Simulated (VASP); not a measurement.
# ZnO (P6_3mc) in VASP: further runs

Aim: see how the results for ZnO move with the level of theory and the settings. Levels: B3LYP, PBEsol-based global hybrid with 25 % exact exchange, BLYP+D3(BJ). Tasks: single point.

Program: VASP 6.6.1. These are calculated values, not measurements. Logs are shortened: lines on timing, memory, paths and dates and some standing lists are left out, and cuts for length are marked.

## 1. The cell of the first run

The structure is hexagonal, space group P6_3mc (No. 186). The conventional cell has a = 3.249 Å, b = 3.249 Å, c = 5.206 Å, α = 90.00°, β = 90.00°, γ = 120.00°. Zn (site symmetry 3m) has 4 O at 1.97 to 1.98 Å within 2.6 Å. O (site symmetry 3m) has 4 Zn at 1.97 to 1.98 Å within 2.6 Å.

## 2. Single point, B3LYP

The input, POSCAR:

```
ZnO
1.0
    3.2493080000      0.0000000000      0.0000000000
   -1.6246540000      2.8139832727      0.0000000000
    0.0000000000      0.0000000000      5.2057090000
Zn O
2 2
Direct
    0.6666666667      0.3333333333      0.0000000000
    0.3333333333      0.6666666667      0.5000000000
    0.3333333333      0.6666666667      0.8790100000
    0.6666666667      0.3333333333      0.3790100000
```

The input, INCAR.step1:

```
ALGO = Normal ; EDIFF = 1E-5
ENCUT = 520 ; GGA = PE
ISIF = 2 ; ISMEAR = -1
LASPH = T ; LCHARG = F
LREAL = F ; LWAVE = T
NBANDS = 26 ; NELM = 80
PREC = Accurate ; SIGMA = 0.05
```

The input, INCAR.step2:

```
AEXX = 0.2 ; AGGAC = 0.81
AGGAX = 0.72 ; ALDAC = 0.19
ALGO = Normal ; EDIFF = 1E-6
ENCUT = 520 ; GGA = B3
ISIF = 2 ; ISMEAR = -1
ISTART = 1 ; LASPH = T
LCHARG = F ; LHFCALC = T
LREAL = F ; LWAVE = F
NBANDS = 26 ; NELM = 80
PREC = Accurate ; PRECFOCK = Normal
SIGMA = 0.05
```

The input, KPOINTS:

```
k-points
0
Gamma
  5 5 3
```

Potentials or basis: VASP PAW PBE potentials, release 64 (Zn, O).

Launch:

```
cat potpaw_PBE.64/Zn/POTCAR potpaw_PBE.64/O/POTCAR > POTCAR
cp INCAR.step1 INCAR
mpirun -np 1 vasp_std > vasp.out
cp INCAR.step2 INCAR
mpirun -np 1 vasp_std > vasp.out
```

OUTCAR:

```text
AEXX = 0.2
   EDIFF = 1E-6
   ENCUT = 520
   GGA = B3
   ISIF = 2
   ISMEAR = -1
   ISTART = 1
   LASPH = T
   LHFCALC = T
   LREAL = F
   NELM = 80
   PREC = Accurate
   PRECFOCK = Normal

 ion  position               nearest neighbor table
   1  0.667  0.333  0.000-   4 1.97   3 1.98   3 1.98   3 1.98
   2  0.333  0.667  0.500-   3 1.97   4 1.98   4 1.98   4 1.98
   3  0.333  0.667  0.879-   2 1.97   1 1.98   1 1.98   1 1.98
   4  0.667  0.333  0.379-   1 1.97   2 1.98   2 1.98   2 1.98

  LATTYP: Found a hexagonal cell.
 ALAT       =     3.2493080000
 C/A-ratio  =     1.6020977390

  Lattice vectors:

 A1 = (   3.2493080000,   0.0000000000,   0.0000000000)
 A2 = (  -1.6246540000,   2.8139832727,   0.0000000000)
 A3 = (   0.0000000000,   0.0000000000,   5.2057090000)

Analysis of symmetry for initial positions (statically):
=====================================================================
 Subroutine PRICEL returns:
 Original cell was already a primitive cell.

 Routine SETGRP: Setting up the symmetry group for a
 hexagonal supercell.

 Subroutine GETGRP returns: Found 12 space group operations
 (whereof  6 operations were pure point group operations)
 out of a pool of 24 trial point group operations.

The static configuration has the point symmetry C_3v.
 The point group associated with its full space group is C_6v.

Analysis of symmetry for dynamics (positions and initial velocities):
=====================================================================
 Subroutine PRICEL returns:
 Original cell was already a primitive cell.

 Routine SETGRP: Setting up the symmetry group for a
 hexagonal supercell.

 Subroutine GETGRP returns: Found 12 space group operations
 (whereof  6 operations were pure point group operations)
 out of a pool of 24 trial point group operations.

The dynamic configuration has the point symmetry C_3v.
 The point group associated with its full space group is C_6v.

 Subroutine INISYM returns: Found 12 space group operations
 (whereof  6 operations are pure point group operations),
 and found     1 'primitive' translations

----------------------------------------------------------------------------------------

                                     Primitive cell

  volume of cell :      47.5984

  direct lattice vectors                    reciprocal lattice vectors
     3.249308000  0.000000000  0.000000000     0.307757836  0.177684070  0.000000000
    -1.624654000  2.813983273  0.000000000     0.000000000  0.355368139  0.000000000
     0.000000000  0.000000000  5.205709000     0.000000000  0.000000000  0.192096792

  length of vectors
     3.249308000  3.249308000  5.205709000     0.355368139  0.355368139  0.192096792

  position of ions in fractional coordinates (direct lattice)
     0.666666667  0.333333333  0.000000000
     0.333333333  0.666666667  0.500000000
     0.333333333  0.666666667  0.879010000
     0.666666667  0.333333333  0.379010000

  ion indices of the primitive-cell ions
   primitive index   ion index
                 1           1
                 2           2
                 3           3
                 4           4

----------------------------------------------------------------------------------------

 KPOINTS: k-points

Automatic generation of k-mesh.
 Grid dimensions read from file:
 generate k-points for:    5    5    3

 Generating k-lattice:

  Cartesian coordinates                     Fractional coordinates (reciprocal lattice)
     0.061551567  0.035536814  0.000000000     0.200000000  0.000000000  0.000000000
     0.000000000  0.071073628  0.000000000     0.000000000  0.200000000  0.000000000
     0.000000000  0.000000000  0.064032264     0.000000000  0.000000000  0.333333333

  Length of vectors
     0.071073628  0.071073628  0.064032264

  Shift w.r.t. Gamma in fractional coordinates (k-lattice)
     0.000000000  0.000000000  0.000000000

 Subroutine IBZKPT returns following result:
 ===========================================

 Found     10 irreducible k-points:

 Following reciprocal coordinates:
            Coordinates               Weight
  0.000000  0.000000  0.000000      1.000000
  0.200000 -0.000000  0.000000      6.000000
  0.400000 -0.000000  0.000000      6.000000
  0.200000  0.200000  0.000000      6.000000
  0.400000  0.200000  0.000000      6.000000
  0.000000  0.000000  0.333333      2.000000
  0.200000 -0.000000  0.333333     12.000000
  0.400000 -0.000000  0.333333     12.000000
  0.200000  0.200000  0.333333     12.000000
  0.400000  0.200000  0.333333     12.000000
   k-points           NKPTS =     10   k-points in BZ     NKDIM =     75   number of bands    NBANDS=     26
   number of dos      NEDOS =    301   number of ions     NIONS =      4
   total plane-waves  NPLWV =  23040
   dimension x,y,z NGX =    24 NGY =   24 NGZ =   40
   dimension x,y,z NGXF=    48 NGYF=   48 NGZF=   80
   ions per type =               2   2
   NGX,Y,Z   is equivalent  to a cutoff of  12.28, 12.28, 12.77 a.u.
   NGXF,Y,Z  is equivalent  to a cutoff of  24.56, 24.56, 25.55 a.u.
 SYSTEM =  unknown system
   PREC   = accura    normal or accurate (medium, high low for compatibility)
   ISTART =      1    job   : 0-new  1-cont  2-samecut
   ICHARG =      0    charge: 1-file 2-atom 10-const
   ISPIN  =      1    spin polarized calculation?
   LNONCOLLINEAR =      F non collinear calculations
   LSORBIT =      F    spin-orbit coupling
   LASPH  =      T    aspherical Exc in radial PAW
   ENCUT  =  520.0 eV  38.22 Ry    6.18 a.u.   6.04  6.04  9.68*2*pi/ulx,y,z
   NELM   =     80;   NELMIN=  2; NELMDL=  0     # of ELM steps
   EDIFF  = 0.1E-05   stopping-criterion for ELM
   LREAL  =      F    real-space projection
   EDIFFG = 0.1E-04   stopping-criterion for IOM
   NSW    =      0    number of steps for IOM
   IBRION =     -1    ionic relax: 0-MD 1-quasi-New 2-CG
   NFREE  =      0    steps in history (QN), initial steepest desc. (CG)
   ISIF   =      2    stress and relaxation
   ISYM   =      3    0-nonsym 1-usesym 2-fastsym
   POTIM  = 0.5000    time-step for ionic-motion
   TEBEG  =    0.0;   TEEND  =   0.0 temperature during run
   PSTRESS=    0.0 pullay stress
   NELECT =      36.0000    total number of electrons
   NUPDOWN=      -1.0000    fix difference up-down
   EMIN   =  10.00;   EMAX   =-10.00  energy-range for DOS
   EFERMI =   0.00;   METHOD = LEGACY
   ISMEAR =    -1;   SIGMA  =   0.05  broadening in eV -4-tet -1-fermi 0-gaus
   EFERMI_NEDOS =   21; number of points for ismear=-14 and -15
   IALGO  =     38    algorithm
   IMIX   =      1    mixing-type and parameters
     AMIX     =   0.40;   BMIX     =  1.00
     AMIX_MAG =   1.60;   BMIX_MAG =  1.00
  volume/ion in A,a.u.               =      11.90        80.30
  Fermi-wavevector in a.u.,A,eV,Ry     =   1.491574  2.818667 30.270160  2.224794
  Thomas-Fermi vector in A             =   2.604212
   LORBIT       =      0    0 simple, 1 ext, 2 COOP (PROOUT), +10 PAW based schemes
   GGA     = B3    functional components
   LHFCALC =     T    Hartree Fock is set to
   PRECFOCK=normal    Normal, Fast or Accurate (Low or Medium for compatibility)
   ENCUT4O =  -1.0   cutoff for four orbital integrals eV
   NKREDX  =     1    reduce k-point grid by
   NKREDY  =     1    reduce k-point grid by
   NKREDZ  =     1    reduce k-point grid by
   AEXX    =    0.2000 exact exchange contribution
   HFSCREEN=    0.0000 screening length (either q_TF or 0.3 A-1)
   HFSCREENC=   0.0000 screening length for correlation (either q_TF or 0.3 A-1)
   ENCUTFOCK=  -1.0 apply spherical cutoff to Coloumb kernel
   IVDW    =     0    specifies the selected vdW correction
   LEPSILON=     F    determine dielectric tensor
   LRPA    =     F    only Hartree local field effects (RPA)
 non-spin polarized calculation
  energy-cutoff  :      520.00
  volume of cell :       47.60
 maximum number of plane-waves:      1289
  NGX = 20; NGY = 20; NGZ = 30

 number of electron      36.0000017 magnetization

 Free energy of the ion-electron system (eV)
  ---------------------------------------------------
  ext. energy  EPLUGINS =         0.00000000
  ---------------------------------------------------
  free energy    TOTEN  =       -21.56500895 eV

  energy without entropy =      -21.56500895  energy(sigma->0) =      -21.56500895

 E-fermi :   1.0398     XC(G=0):  -8.7539

 val. band max:       -0.0369880400   @ k =   0.0000   0.0000   0.0000
 cond. band min:       2.8548205457   @ k =   0.0000   0.0000   0.0000
 fundamental gap:      2.8918085857
 Fermi energy:         1.0397919945

 k-point     1 :       0.0000    0.0000    0.0000
  band No.  band energies     occupation
      1     -19.1200      2.00000
      2     -18.3687      2.00000
      3      -6.5417      2.00000
      4      -6.5417      2.00000
      5      -6.5125      2.00000
      6      -6.3415      2.00000
[... 18 lines left out ...]
     25      16.5557      0.00000
     26      16.5558      0.00000

 k-point     2 :       0.2000   -0.0000    0.0000
  band No.  band energies     occupation
      1     -18.9094      2.00000
      2     -18.2830      2.00000
      3      -6.6381      2.00000
      4      -6.4325      2.00000
      5      -6.4171      2.00000
      6      -6.2860      2.00000
[... 18 lines left out ...]
     25      16.1727      0.00000
     26      16.7234      0.00000

 k-point     3 :       0.4000   -0.0000    0.0000
  band No.  band energies     occupation
      1     -18.5071      2.00000
      2     -18.1850      2.00000
      3      -6.6479      2.00000
      4      -6.3100      2.00000
      5      -6.3092      2.00000
      6      -5.9205      2.00000
[... 166 lines left out ...]
 k-point     9 :       0.2000    0.2000    0.3333
  band No.  band energies     occupation
      1     -18.4925      2.00000
      2     -18.2902      2.00000
      3      -6.5969      2.00000
      4      -6.5384      2.00000
      5      -6.2612      2.00000
      6      -6.1852      2.00000
[... 18 lines left out ...]
     25      15.0554      0.00000
     26      17.1498      0.00000

 k-point    10 :       0.4000    0.2000    0.3333
  band No.  band energies     occupation
      1     -18.2969      2.00000
      2     -18.2242      2.00000
      3      -6.5390      2.00000
      4      -6.3713      2.00000
      5      -6.2664      2.00000
      6      -5.9736      2.00000
[... 18 lines left out ...]
     25      16.2244      0.00000
     26      17.0139      0.00000

------------------------ aborting loop because EDIFF is reached ----------------------------------------

  FORCE on cell =-STRESS in cart. coord.  units (eV):
  Direction    XX          YY          ZZ          XY          YZ          ZX
  --------------------------------------------------------------------------------------
  -------------------------------------------------------------------------------------
  Total        1.4674435      1.4674435      1.9912058     -0.0000000      0.0000000      0.0000000
  in kB       49.3946244     49.3946244     67.0246341     -0.0000000      0.0000000      0.0000000
  external PRESSURE =      55.2712943 kB  Pullay stress =       0.0000000 kB

 VOLUME and BASIS-vectors are now :
 -----------------------------------------------------------------------------
  energy-cutoff  :      520.00
  volume of cell :       47.60
      direct lattice vectors                 reciprocal lattice vectors
     3.249308000  0.000000000  0.000000000     0.307757836  0.177684070  0.000000000
    -1.624654000  2.813983273  0.000000000     0.000000000  0.355368139  0.000000000
     0.000000000  0.000000000  5.205709000     0.000000000  0.000000000  0.192096792

 POSITION                                       TOTAL-FORCE (eV/Angst)
 -----------------------------------------------------------------------------------
      1.62465      0.93799      0.00000        -0.000000      0.000000     -0.078468
     -0.00000      1.87599      2.60285         0.000000      0.000000     -0.078468
     -0.00000      1.87599      4.57587        -0.000000      0.000000      0.078468
      1.62465      0.93799      1.97302         0.000000      0.000000      0.078468
 -----------------------------------------------------------------------------------
    total drift:                               -0.000000     -0.000000      0.000101

  FREE ENERGIE OF THE ION-ELECTRON SYSTEM (eV)
  ---------------------------------------------------
  free  energy   TOTEN  =       -21.5650089458 eV

  energy  without entropy=      -21.5650089458  energy(sigma->0) =      -21.56500895
```

Run time: 19 min. Hardware: 1 thread of Intel Xeon 6975P-C (Granite Rapids), shared host; peak memory 0.17 GiB.

Results:

```yaml
Free_energy: -21.5650 eV
Pressure: 5.5 GPa
Largest_force: 0.078 eV/Å
Band_gap_on_the_k_mesh: 2.89 eV
```

Forces on the atoms (eV/Å):
```
Zn   0.000  0.000 -0.078
Zn   0.000  0.000 -0.078
O    0.000  0.000  0.078
O    0.000  0.000  0.078
```

Levels at points of the mesh, in eV from the valence-band top:
```tsv
k point	band 14	band 15	band 16	band 17	band 18	band 19	band 20	band 21	band 22	band 23
(0.00, 0.00, 0.00)	-0.86	-0.86	-0.06	0.00	0.00	2.89	7.48	10.70	15.20	15.20
```

Caveat: the k points lie up to 0.45 Å⁻¹ apart; the PAW data sets were made with another functional, which shifts forces and pressure a little.

## 3. Single point, PBEsol-based global hybrid with 25 % exact exchange

POSCAR is that of step 2.

The input, INCAR.step1:

```
  PREC = Accurate
  ENCUT = 520
  EDIFF = 1E-5
  ISMEAR = -1
  SIGMA = 0.05
  LREAL = False
  LASPH = True
  NELM = 80
  ALGO = Normal
  ISIF = 2
  LWAVE = True
  NBANDS = 26
  GGA = PE
```

The input, INCAR.step2:

```
  PREC = Accurate
  ENCUT = 520
  EDIFF = 1E-6
  ISMEAR = -1
  SIGMA = 0.05
  LREAL = False
  LASPH = True
  NELM = 80
  ALGO = Normal
  ISIF = 2
  LWAVE = False
  LCHARG = True
  GGA = PS
  LHFCALC = True
  AEXX = 0.25
  PRECFOCK = Normal
  LELF = True
  LVHAR = True
  NBANDS = 26
  ISTART = 1
```

The input, KPOINTS:

```
Automatic mesh
0
Gamma
  5 5 3
```

Potentials or basis: VASP PAW PBE potentials, release 64 (Zn, O).

Launch:

```
cat potpaw_PBE.64/Zn/POTCAR potpaw_PBE.64/O/POTCAR > POTCAR
cp INCAR.step1 INCAR
mpirun -np 1 vasp_std > vasp.out
cp INCAR.step2 INCAR
mpirun -np 1 vasp_std > vasp.out
```

It took 19 min on 1 thread of Intel Xeon 6975P-C (Granite Rapids), shared host; peak memory 0.17 GiB.

The run converged. Its results:

```
Free energy            : -25.0469 eV
Pressure               : -3.3 GPa
Largest force          : 0.075 eV/Å
Band gap on the k mesh : 3.12 eV
```

Forces on the atoms (eV/Å):
```
Zn   0.000  0.000 -0.075
Zn   0.000  0.000 -0.075
O    0.000  0.000  0.075
O    0.000  0.000  0.075
```

Stress tensor (GPa, compression positive):
```
-3.78  0.00  0.00
 0.00 -3.78  0.00
 0.00  0.00 -2.37
```

Levels at points of the mesh, in eV from the valence-band top:
```
           k point  band 14  band 15  band 16  band 17  band 18  band 19  band 20  band 21  band 22  band 23
(0.00, 0.00, 0.00)    -0.88    -0.88    -0.06     0.00     0.00     3.12     7.85    11.01    15.63    15.63
```

Caveat: the k points lie up to 0.45 Å⁻¹ apart; the PAW data sets were made with another functional, which shifts forces and pressure a little.

## 4. Single point, BLYP+D3(BJ)

This run uses another cell than the first one, of 11.66 Å³/atom.

The input, INCAR:

```
SYSTEM = ZnO
  AGGAC = 1.0
  AGGAX = 1.0
  ALDAC = 0.0
  ALDAX = 1.0
  ALGO = Normal
  EDIFF = 1E-6
  ENCUT = 1340
  GGA = B5
  GGA_COMPAT = .FALSE.
  ISIF = 2
  ISMEAR = -1
  IVDW = 12
  LASPH = .TRUE.
  LCHARG = .FALSE.
  LREAL = .FALSE.
  LWAVE = .FALSE.
  NBANDS = 26
  NELM = 120
  PREC = Accurate
  SIGMA = 0.05
  VDW_A1 = 0.4298
  VDW_A2 = 4.2359
  VDW_S6 = 1.0
  VDW_S8 = 2.6996
```

The input, KPOINTS:

```
k-points
0
G
  9 9 5
  0 0 0
```

The input, POSCAR:

```
ZnO
1.0
    3.2274999067      0.0000000000      0.0000000000
   -1.6137499533      2.7950969099      0.0000000000
    0.0000000000      0.0000000000      5.1707703030
Zn O
2 2
Direct
    0.6666666667      0.3333333333      0.0000000000
    0.3333333333      0.6666666667      0.5000000000
    0.3333333333      0.6666666667      0.8790100000
    0.6666666667      0.3333333333      0.3790100000
```

Potentials or basis: VASP PAW PBE potentials, release 64 (Zn, O_h).

Launch:

```
cat potpaw_PBE.64/Zn/POTCAR potpaw_PBE.64/O_h/POTCAR > POTCAR
mpirun -np 1 vasp_std > vasp.out
```

It took 2.6 min on 1 thread of AMD EPYC 7R13 (Zen 3), shared host; peak memory 0.38 GiB.

The run converged. Its results:

- Free energy: -18.2787 eV
- Pressure: 6.9 GPa
- Largest force: 0.076 eV/Å
- Band gap on the k mesh: 1.00 eV
- Dispersion energy per atom: -0.490 eV

Forces on the atoms (eV/Å):
```
Zn   0.000  0.000 -0.076
Zn   0.000  0.000 -0.076
O    0.000  0.000  0.076
O    0.000  0.000  0.076
```

Stress tensor (GPa, compression positive):
```
6.13 0.00 0.00
0.00 6.13 0.00
0.00 0.00 8.46
```

Levels at points of the mesh, in eV from the valence-band top:
```
           k point  band 15  band 16  band 17  band 18  band 19  band 20  band 21  band 22
(0.00, 0.00, 0.00)    -0.83    -0.08     0.00     0.00     1.00     5.37     8.51    12.99
```

Caveat: the cell stands under pressure; the PAW data sets were made with another functional, which shifts forces and pressure a little.

## 5. Summary

| level | potentials or basis | cell | k mesh | cutoff (eV) | grid for exact exchange (PRECFOCK) | share of exact exchange | gap on the mesh (eV) | pressure (GPa) | largest force (eV/Å) |
| --- | --- | --- | --- | --- | --- | --- | --- | --- | --- |
| B3LYP | VASP PAW PBE potentials, release 64 (Zn, O) | a = 3.249, b = 3.249, c = 5.206 Å, angles 90.0, 90.0, 120.0°, 4 atoms | 5 × 5 × 3 | 520 | Normal | 0.2 | 2.89 | 5.5 | 0.08 |
| PBEsol-based global hybrid with 25 % exact exchange | VASP PAW PBE potentials, release 64 (Zn, O) | a = 3.249, b = 3.249, c = 5.206 Å, angles 90.0, 90.0, 120.0°, 4 atoms | 5 × 5 × 3 | 520 | Normal | 0.25 | 3.12 | -3.3 | 0.07 |
| BLYP+D3(BJ) | VASP PAW PBE potentials, release 64 (Zn, O_h) | a = 3.227, b = 3.227, c = 5.171 Å, angles 90.0, 90.0, 120.0°, 4 atoms | 9 × 9 × 5 | 1340 | - | - | 1.00 | 6.9 | 0.08 |

Alike in all rows: task single point; no spin polarisation; smearing fermi-dirac 0.05 eV.

Caveats: some runs use coarse meshes; the PAW data sets were made with another functional, which shifts forces and pressure a little; the cell stands under pressure (at least some runs).

Absolute energies hang on the potentials; compare differences alone.
